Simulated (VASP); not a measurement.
# Be2C (Im-3m) in VASP: single point with PBE

Aim: the single point of Be2C with PBE.

All numbers are computed with VASP 6.6.1; they aren't measurements. Logs are shortened: lines on timing, memory, paths and dates and some standing lists are left out, and cuts for length are marked.

## Step 1: The cell of the first run

Symmetry: Im-3m, No. 229, cubic system. The conventional cell has a = 6.560 Å, b = 6.560 Å, c = 6.560 Å, α = 90.00°, β = 90.00°, γ = 90.00°. Within 2.2 Å of Be (site symmetry -4m2) lie 2 C at 1.64 Å. Within 2.2 Å of C (site symmetry 4/mmm) lie 4 Be at 1.64 Å.

## Step 2: Single point, PBE

Contents of POSCAR:

```
Be2C
1.0
   -3.2799690770      3.2799690770      3.2799690770
    3.2799690770     -3.2799690770      3.2799690770
    3.2799690770      3.2799690770     -3.2799690770
Be C
6 3
Direct
    0.5000000000      0.7500000000      0.2500000000
    0.5000000000      0.2500000000      0.7500000000
    0.2500000000      0.7500000000      0.5000000000
    0.7500000000      0.2500000000      0.5000000000
    0.2500000000      0.5000000000      0.7500000000
    0.7500000000      0.5000000000      0.2500000000
    0.5000000000      0.0000000000      0.5000000000
    0.5000000000      0.5000000000      0.0000000000
    0.0000000000      0.5000000000      0.5000000000
```

Contents of INCAR.step1:

```
SYSTEM = Be2C
PREC = Accurate ; ENCUT = 520
EDIFF = 1E-6 ; ISMEAR = 0
SIGMA = 0.02 ; LREAL = .FALSE.
LASPH = .TRUE. ; NELM = 100
ALGO = Normal ; ISIF = 2
LWAVE = .FALSE. ; LCHARG = .TRUE.
GGA = PE ; NBANDS = 22
```

Contents of KPOINTS.step1:

```
regular mesh
0
G
  6 6 6
  0 0 0
```

Contents of INCAR.step2:

```
SYSTEM = Be2C
PREC = Accurate ; ENCUT = 520
EDIFF = 1E-6 ; ISMEAR = -5
SIGMA = 0.02 ; LREAL = .FALSE.
LASPH = .TRUE. ; NELM = 100
ALGO = Normal ; ISIF = 2
LWAVE = .FALSE. ; LCHARG = .FALSE.
GGA = PE ; LORBIT = 10
NEDOS = 1001 ; ICHARG = 11
```

Contents of KPOINTS.step2:

```
regular mesh
0
G
  9 9 9
  0 0 0
```

Potentials or basis: VASP PAW PBE potentials, release 64 (Be, C).

On the command line:

```console
cat potpaw_PBE.64/Be/POTCAR potpaw_PBE.64/C/POTCAR > POTCAR
cp INCAR.step1 INCAR
cp KPOINTS.step1 KPOINTS
mpirun -np 1 vasp_std > vasp.out
cp INCAR.step2 INCAR
cp KPOINTS.step2 KPOINTS
mpirun -np 1 vasp_std > vasp.out
```

OUTCAR:

```text
SYSTEM = Be2C
   PREC = Accurate
   ENCUT = 520
   EDIFF = 1E-6
   ISMEAR = -5
   LREAL = .FALSE.
   LASPH = .TRUE.
   NELM = 100
   ISIF = 2
   GGA = PE
   LORBIT = 10
   ICHARG = 11

 ion  position               nearest neighbor table
   1  0.500  0.750  0.250-   7 1.64   8 1.64   6 2.32   3 2.32   4 2.32   5 2.32
   2  0.500  0.250  0.750-   7 1.64   8 1.64   6 2.32   4 2.32   5 2.32   3 2.32
   3  0.250  0.750  0.500-   7 1.64   9 1.64   5 2.32   1 2.32   2 2.32   6 2.32
   4  0.750  0.250  0.500-   7 1.64   9 1.64   6 2.32   2 2.32   5 2.32   1 2.32
   5  0.250  0.500  0.750-   8 1.64   9 1.64   3 2.32   1 2.32   2 2.32   4 2.32
   6  0.750  0.500  0.250-   8 1.64   9 1.64   4 2.32   1 2.32   3 2.32   2 2.32
   7  0.500  0.000  0.500-   1 1.64   2 1.64   3 1.64   4 1.64
   8  0.500  0.500  0.000-   1 1.64   2 1.64   5 1.64   6 1.64
   9  0.000  0.500  0.500-   3 1.64   4 1.64   5 1.64   6 1.64

  LATTYP: Found a body centered cubic cell.
 ALAT       =     6.5599381540

  Lattice vectors:

 A1 = (  -3.2799690770,   3.2799690770,   3.2799690770)
 A2 = (   3.2799690770,  -3.2799690770,   3.2799690770)
 A3 = (   3.2799690770,   3.2799690770,  -3.2799690770)

Analysis of symmetry for initial positions (statically):
=====================================================================
 Subroutine PRICEL returns:
 Original cell was already a primitive cell.

 Routine SETGRP: Setting up the symmetry group for a
 body centered cubic supercell.

 Subroutine GETGRP returns: Found 48 space group operations
 (whereof 48 operations were pure point group operations)
 out of a pool of 48 trial point group operations.

The static configuration has the point symmetry O_h .

Analysis of symmetry for dynamics (positions and initial velocities):
=====================================================================
 Subroutine PRICEL returns:
 Original cell was already a primitive cell.

 Routine SETGRP: Setting up the symmetry group for a
 body centered cubic supercell.

 Subroutine GETGRP returns: Found 48 space group operations
 (whereof 48 operations were pure point group operations)
 out of a pool of 48 trial point group operations.

The dynamic configuration has the point symmetry O_h .

 Subroutine INISYM returns: Found 48 space group operations
 (whereof 48 operations are pure point group operations),
 and found     1 'primitive' translations

----------------------------------------------------------------------------------------

                                     Primitive cell

  volume of cell :     141.1462
[... 129 lines left out ...]
   LORBIT       =     10    0 simple, 1 ext, 2 COOP (PROOUT), +10 PAW based schemes
   GGA     = PE    functional components
   LHFCALC =     F    Hartree Fock is set to
   AEXX    =    0.0000 exact exchange contribution
   IVDW    =     0    specifies the selected vdW correction
   LEPSILON=     F    determine dielectric tensor
   LRPA    =     F    only Hartree local field effects (RPA)
 non-spin polarized calculation
 Fermi weights with tetrahedron method with Bloechl corrections
  energy-cutoff  :      520.00
  volume of cell :      141.15
 maximum number of plane-waves:      3821

 number of electron      23.9999996 magnetization

 Free energy of the ion-electron system (eV)
  ---------------------------------------------------
  ext. energy  EPLUGINS =         0.00000000
  ---------------------------------------------------
  free energy    TOTEN  =       -46.96134752 eV

  energy without entropy =      -46.96134752  energy(sigma->0) =      -46.96134752

 E-fermi :  -0.1037     XC(G=0):  -7.4142

 val. band max:       -0.1061802030   @ k =   0.4444   0.0000   0.0000
 cond. band min:       1.2324732632   @ k =   0.0000   0.0000   0.0000
 fundamental gap:      1.3386534662
 Fermi energy:        -0.1036852212

 k-point     1 :       0.0000    0.0000    0.0000
  band No.  band energies     occupation
      1     -10.5458      2.00000
      2      -9.9171      2.00000
      3      -9.9170      2.00000
      4      -3.8289      2.00000
      5      -3.8289      2.00000
      6      -3.8289      2.00000
[... 457 lines left out ...]
      4      -4.1392      2.00000
      5      -4.0186      2.00000
      6      -3.8600      2.00000
[... 9 lines left out ...]
     16       4.4651      0.00000
     17       5.4076      0.00000

 [... further k-points ...]

------------------------ aborting loop because EDIFF is reached ----------------------------------------

  FORCE on cell =-STRESS in cart. coord.  units (eV):
  Direction    XX          YY          ZZ          XY          YZ          ZX
  --------------------------------------------------------------------------------------
  -------------------------------------------------------------------------------------
  Total       -0.0051178     -0.0051178     -0.0051178      0.0000000      0.0000000     -0.0000000
  in kB       -0.0580930     -0.0580930     -0.0580930      0.0000000      0.0000000     -0.0000000
  external PRESSURE =      -0.0580930 kB  Pullay stress =       0.0000000 kB

 VOLUME and BASIS-vectors are now :
 -----------------------------------------------------------------------------
  energy-cutoff  :      520.00
  volume of cell :      141.15
      direct lattice vectors                 reciprocal lattice vectors
    -3.279969077  3.279969077  3.279969077     0.000000000  0.152440462  0.152440462
     3.279969077 -3.279969077  3.279969077     0.152440462  0.000000000  0.152440462
     3.279969077  3.279969077 -3.279969077     0.152440462  0.152440462  0.000000000

 POSITION                                       TOTAL-FORCE (eV/Angst)
 -----------------------------------------------------------------------------------
      1.63998      0.00000      3.27997        -0.000000      0.000000     -0.000000
      1.63998      3.27997      0.00000        -0.000000     -0.000000      0.000000
      3.27997      0.00000      1.63998        -0.000000      0.000000      0.000000
      0.00000      3.27997      1.63998         0.000000     -0.000000      0.000000
      3.27997      1.63998      0.00000        -0.000000      0.000000      0.000000
      0.00000      1.63998      3.27997         0.000000      0.000000     -0.000000
      0.00000      3.27997      0.00000         0.000000      0.000000      0.000000
      0.00000      0.00000      3.27997         0.000000      0.000000      0.000000
      3.27997      0.00000      0.00000         0.000000      0.000000      0.000000
 -----------------------------------------------------------------------------------
    total drift:                               -0.000000      0.000000      0.000000

  FREE ENERGIE OF THE ION-ELECTRON SYSTEM (eV)
  ---------------------------------------------------
  free  energy   TOTEN  =       -46.9613475237 eV

  energy  without entropy=      -46.9613475237  energy(sigma->0) =      -46.96134752

 total charge

# of ion       s       p       d       tot
------------------------------------------
    1        0.499   0.767   0.000   1.266
    2        0.499   0.767   0.000   1.266
    3        0.499   0.767   0.000   1.266
    4        0.499   0.767   0.000   1.266
    5        0.499   0.767   0.000   1.266
    6        0.499   0.767   0.000   1.266
    7        0.855   1.668   0.000   2.523
    8        0.855   1.668   0.000   2.523
    9        0.855   1.668   0.000   2.523
--------------------------------------------------
tot          5.561   9.602   0.000  15.164
```

Run time: 69 s. Hardware: 1 thread of Intel Xeon 6975P-C (Granite Rapids), shared host; peak memory 0.26 GiB.

Results:

```yaml
Valence_electrons_inside_the_program's_atomic_spheres: Be 1.27; C 2.52
```
